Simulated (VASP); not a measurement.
# InSb (F-43m) in VASP: single point with PBE

Aim: the single point of InSb with PBE.

Program: VASP 6.6.1. These are calculated values, not measurements. Logs are shortened: lines on timing, memory, paths and dates and some standing lists are left out, and cuts for length are marked.

## 1. The cell of the first run

Symmetry: F-43m, No. 216, cubic system. Conventional cell: a = 6.635 Å, b = 6.635 Å, c = 6.635 Å, α = 90.00°, β = 90.00°, γ = 90.00°. Within 3.8 Å of In (site symmetry -43m) lie 4 Sb at 2.87 Å. Sb (site symmetry -43m) has 4 In at 2.87 Å within 3.8 Å.

## 2. Single point, PBE

INCAR

```
SYSTEM = InSb
  ALGO = Normal
  EDIFF = 1E-6
  ENCUT = 500
  GGA = PE
  GGA_COMPAT = .False.
  ISIF = 2
  ISMEAR = 0
  LASPH = .True.
  LCHARG = .True.
  LELF = .True.
  LREAL = .False.
  LVHAR = .True.
  LWAVE = .False.
  NBANDS = 16
  NELM = 120
  PREC = Accurate
  SIGMA = 0.1
```

KPOINTS

```
k-points
0
Gamma
  12 12 12
  0 0 0
```

POSCAR

```
InSb
1.0
    0.0000000000      3.3175969551      3.3175969551
    3.3175969551      0.0000000000      3.3175969551
    3.3175969551      3.3175969551      0.0000000000
In Sb
1 1
Direct
    0.0000000000      0.0000000000      0.0000000000
    0.2500000000      0.2500000000      0.2500000000
```

Potentials or basis: VASP PAW PBE potentials, release 64 (In_d, Sb).

Command:

```sh
$ cat potpaw_PBE.64/In_d/POTCAR potpaw_PBE.64/Sb/POTCAR > POTCAR
$ mpirun -np 1 vasp_std > vasp.out
```

OUTCAR:

```text
SYSTEM = InSb
   EDIFF = 1E-6
   ENCUT = 500
   GGA = PE
   ISIF = 2
   ISMEAR = 0
   LASPH = .True.
   LREAL = .False.
   NELM = 120
   PREC = Accurate

 ion  position               nearest neighbor table
   1  0.000  0.000  0.000-   2 2.87   2 2.87   2 2.87   2 2.87
   2  0.250  0.250  0.250-   1 2.87   1 2.87   1 2.87   1 2.87

  LATTYP: Found a face centered cubic cell.
 ALAT       =     6.6351939102

  Lattice vectors:

 A1 = (   0.0000000000,   3.3175969551,   3.3175969551)
 A2 = (   3.3175969551,   0.0000000000,   3.3175969551)
 A3 = (   3.3175969551,   3.3175969551,   0.0000000000)

Analysis of symmetry for initial positions (statically):
=====================================================================
 Subroutine PRICEL returns:
 Original cell was already a primitive cell.

 Routine SETGRP: Setting up the symmetry group for a
 face centered cubic supercell.

 Subroutine GETGRP returns: Found 24 space group operations
 (whereof 24 operations were pure point group operations)
 out of a pool of 48 trial point group operations.

The static configuration has the point symmetry T_d .

Analysis of symmetry for dynamics (positions and initial velocities):
=====================================================================
 Subroutine PRICEL returns:
 Original cell was already a primitive cell.

 Routine SETGRP: Setting up the symmetry group for a
 face centered cubic supercell.

 Subroutine GETGRP returns: Found 24 space group operations
 (whereof 24 operations were pure point group operations)
 out of a pool of 48 trial point group operations.

The dynamic configuration has the point symmetry T_d .

 Subroutine INISYM returns: Found 24 space group operations
 (whereof 24 operations are pure point group operations),
 and found     1 'primitive' translations

----------------------------------------------------------------------------------------

                                     Primitive cell

  volume of cell :      73.0299

  direct lattice vectors                    reciprocal lattice vectors
     0.000000000  3.317596955  3.317596955    -0.150711496  0.150711496  0.150711496
     3.317596955  0.000000000  3.317596955     0.150711496 -0.150711496  0.150711496
     3.317596955  3.317596955  0.000000000     0.150711496  0.150711496 -0.150711496

  length of vectors
     4.691790608  4.691790608  4.691790608     0.261039968  0.261039968  0.261039968

  position of ions in fractional coordinates (direct lattice)
     0.000000000  0.000000000  0.000000000
     0.250000000  0.250000000  0.250000000

  ion indices of the primitive-cell ions
   primitive index   ion index
                 1           1
                 2           2

----------------------------------------------------------------------------------------

 KPOINTS: k-points

Automatic generation of k-mesh.
 Grid dimensions read from file:
 generate k-points for:   12   12   12

 Generating k-lattice:

  Cartesian coordinates                     Fractional coordinates (reciprocal lattice)
    -0.012559291  0.012559291  0.012559291     0.083333333  0.000000000  0.000000000
     0.012559291 -0.012559291  0.012559291     0.000000000  0.083333333  0.000000000
     0.012559291  0.012559291 -0.012559291     0.000000000  0.000000000  0.083333333

  Length of vectors
     0.021753331  0.021753331  0.021753331

  Shift w.r.t. Gamma in fractional coordinates (k-lattice)
     0.000000000  0.000000000  0.000000000

 Subroutine IBZKPT returns following result:
 ===========================================

 Found     72 irreducible k-points:

 Following reciprocal coordinates:
            Coordinates               Weight
  0.000000  0.000000  0.000000      1.000000
  0.083333  0.000000  0.000000      8.000000
  0.166667  0.000000  0.000000      8.000000
  0.250000  0.000000  0.000000      8.000000
  0.333333  0.000000  0.000000      8.000000
  0.416667  0.000000  0.000000      8.000000
[... 16 lines left out ...]
  0.500000  0.166667  0.000000     24.000000
 -0.416667  0.166667  0.000000     24.000000
 [... further k-points ...]
   k-points           NKPTS =     72   k-points in BZ     NKDIM =     72   number of bands    NBANDS=     16
   number of dos      NEDOS =    301   number of ions     NIONS =      2
   total plane-waves  NPLWV =  46656
   dimension x,y,z NGX =    36 NGY =   36 NGZ =   36
   dimension x,y,z NGXF=    72 NGYF=   72 NGZF=   72
   ions per type =               1   1
   NGX,Y,Z   is equivalent  to a cutoff of  12.76, 12.76, 12.76 a.u.
   NGXF,Y,Z  is equivalent  to a cutoff of  25.51, 25.51, 25.51 a.u.
 SYSTEM =  InSb
   PREC   = accura    normal or accurate (medium, high low for compatibility)
   ISTART =      0    job   : 0-new  1-cont  2-samecut
   ICHARG =      2    charge: 1-file 2-atom 10-const
   ISPIN  =      1    spin polarized calculation?
   LNONCOLLINEAR =      F non collinear calculations
   LSORBIT =      F    spin-orbit coupling
   LASPH  =      T    aspherical Exc in radial PAW
   ENCUT  =  500.0 eV  36.75 Ry    6.06 a.u.   8.55  8.55  8.55*2*pi/ulx,y,z
   NELM   =    120;   NELMIN=  2; NELMDL= -5     # of ELM steps
   EDIFF  = 0.1E-05   stopping-criterion for ELM
   LREAL  =      F    real-space projection
   EDIFFG = 0.1E-04   stopping-criterion for IOM
   NSW    =      0    number of steps for IOM
   IBRION =     -1    ionic relax: 0-MD 1-quasi-New 2-CG
   NFREE  =      0    steps in history (QN), initial steepest desc. (CG)
   ISIF   =      2    stress and relaxation
   ISYM   =      2    0-nonsym 1-usesym 2-fastsym
   POTIM  = 0.5000    time-step for ionic-motion
   TEBEG  =    0.0;   TEEND  =   0.0 temperature during run
   PSTRESS=    0.0 pullay stress
   NELECT =      18.0000    total number of electrons
   NUPDOWN=      -1.0000    fix difference up-down
   EMIN   =  10.00;   EMAX   =-10.00  energy-range for DOS
   EFERMI =   0.00;   METHOD = LEGACY
   ISMEAR =     0;   SIGMA  =   0.10  broadening in eV -4-tet -1-fermi 0-gaus
   EFERMI_NEDOS =   21; number of points for ismear=-14 and -15
   IALGO  =     38    algorithm
   IMIX   =      4    mixing-type and parameters
     AMIX     =   0.40;   BMIX     =  1.00
     AMIX_MAG =   1.60;   BMIX_MAG =  1.00
  volume/ion in A,a.u.               =      36.51       246.42
  Fermi-wavevector in a.u.,A,eV,Ry     =   1.026436  1.939684 14.334713  1.053572
  Thomas-Fermi vector in A             =   2.160329
   LORBIT       =      0    0 simple, 1 ext, 2 COOP (PROOUT), +10 PAW based schemes
   GGA     = PE    functional components
   LHFCALC =     F    Hartree Fock is set to
   AEXX    =    0.0000 exact exchange contribution
   IVDW    =     0    specifies the selected vdW correction
   LEPSILON=     F    determine dielectric tensor
   LRPA    =     F    only Hartree local field effects (RPA)
 non-spin polarized calculation
 Gauss-broadening in eV      SIGMA  =   0.10
  energy-cutoff  :      500.00
  volume of cell :       73.03
 maximum number of plane-waves:      1880
 NGX is ok and might be reduce to    36

 number of electron      18.0000008 magnetization

 Free energy of the ion-electron system (eV)
  ---------------------------------------------------
  ext. energy  EPLUGINS =         0.00000000
  ---------------------------------------------------
  free energy    TOTEN  =        -6.95323026 eV

  energy without entropy =       -6.95307606  energy(sigma->0) =       -6.95315316

 E-fermi :   4.4400     XC(G=0):  -8.3832

 val. band max:        4.3785735430   @ k =   0.0000   0.0000   0.0000
 cond. band min:       4.7974326408   @ k =   0.5000   0.0000   0.0000
 fundamental gap:      0.4188590978
 Fermi energy:         4.4400262722

 k-point     1 :       0.0000    0.0000    0.0000
  band No.  band energies     occupation
      1     -10.0895      2.00000
      2     -10.0895      2.00000
      3     -10.0895      2.00000
      4     -10.0227      2.00000
      5     -10.0227      2.00000
      6      -5.9075      2.00000
[... 8 lines left out ...]
     15      12.5149      0.00000
     16      12.5149      0.00000

 k-point     2 :       0.0833    0.0000    0.0000
  band No.  band energies     occupation
      1     -10.0919      2.00000
      2     -10.0884      2.00000
      3     -10.0884      2.00000
      4     -10.0228      2.00000
      5     -10.0228      2.00000
      6      -5.8506      2.00000
[... 8 lines left out ...]
     15      12.0552      0.00000
     16      12.0552      0.00000

 k-point     3 :       0.1667    0.0000    0.0000
  band No.  band energies     occupation
      1     -10.0983      2.00000
      2     -10.0854      2.00000
      3     -10.0854      2.00000
      4     -10.0229      2.00000
      5     -10.0229      2.00000
      6      -5.6847      2.00000
[... 8 lines left out ...]
     15      11.6476      0.00000
     16      11.6476      0.00000

 k-point     4 :       0.2500    0.0000    0.0000
  band No.  band energies     occupation
      1     -10.1070      2.00000
      2     -10.0816      2.00000
      3     -10.0816      2.00000
      4     -10.0227      2.00000
      5     -10.0227      2.00000
      6      -5.4270      2.00000
[... 8 lines left out ...]
     15      11.6106      0.00000
     16      11.6106      0.00000
[... 324 lines left out ...]
 k-point    22 :       0.4167    0.1667    0.0000
  band No.  band energies     occupation
      1     -10.1260      2.00000
      2     -10.0730      2.00000
      3     -10.0709      2.00000
      4     -10.0267      2.00000
      5     -10.0196      2.00000
      6      -4.8438      2.00000
[... 8 lines left out ...]
     15      12.7410      0.00000
     16      13.4327      0.00000

 k-point    23 :       0.5000    0.1667    0.0000
  band No.  band energies     occupation
      1     -10.1289      2.00000
      2     -10.0720      2.00000
      3     -10.0699      2.00000
      4     -10.0252      2.00000
      5     -10.0202      2.00000
      6      -4.6144      2.00000
[... 8 lines left out ...]
     15      13.1261      0.00000
     16      13.4575      0.00000

 k-point    24 :      -0.4167    0.1667    0.0000
  band No.  band energies     occupation
      1     -10.1286      2.00000
      2     -10.0720      2.00000
      3     -10.0707      2.00000
      4     -10.0236      2.00000
      5     -10.0216      2.00000
      6      -4.5791      2.00000
[... 8 lines left out ...]
     15      12.4837      0.00000
     16      12.8040      0.00000

 [... further k-points ...]
[... 5 lines left out ...]
  --------------------------------------------------------------------------------------
  -------------------------------------------------------------------------------------
  Total       -0.0127259     -0.0127259     -0.0127259      0.0000000      0.0000000      0.0000000
  in kB       -0.2791887     -0.2791887     -0.2791887      0.0000000      0.0000000      0.0000000
  external PRESSURE =      -0.2791887 kB  Pullay stress =       0.0000000 kB

 VOLUME and BASIS-vectors are now :
 -----------------------------------------------------------------------------
  energy-cutoff  :      500.00
  volume of cell :       73.03
      direct lattice vectors                 reciprocal lattice vectors
     0.000000000  3.317596955  3.317596955    -0.150711496  0.150711496  0.150711496
     3.317596955  0.000000000  3.317596955     0.150711496 -0.150711496  0.150711496
     3.317596955  3.317596955  0.000000000     0.150711496  0.150711496 -0.150711496

 POSITION                                       TOTAL-FORCE (eV/Angst)
 -----------------------------------------------------------------------------------
      0.00000      0.00000      0.00000         0.000000      0.000000      0.000000
      1.65880      1.65880      1.65880        -0.000000     -0.000000     -0.000000
 -----------------------------------------------------------------------------------
    total drift:                               -0.000000     -0.000000     -0.000000

  FREE ENERGIE OF THE ION-ELECTRON SYSTEM (eV)
  ---------------------------------------------------
  free  energy   TOTEN  =        -6.9532302582 eV

  energy  without entropy=       -6.9530760622  energy(sigma->0) =       -6.95315316
```

Run time: 86 s. Hardware: 1 thread of Intel Xeon (Emerald Rapids), shared host; peak memory 0.25 GiB.

What came out:

* Free energy: -6.9532 eV
* Pressure: 0.0 GPa
* Band gap on the k mesh: zero (filled and empty bands touch)

Caveat: semilocal functionals underestimate gaps, and a narrow one can read as zero; spin-orbit coupling is left out, which moves the levels of the heavy elements.

The gap in the log of VASP goes by the Fermi energy; the results here count the filled bands.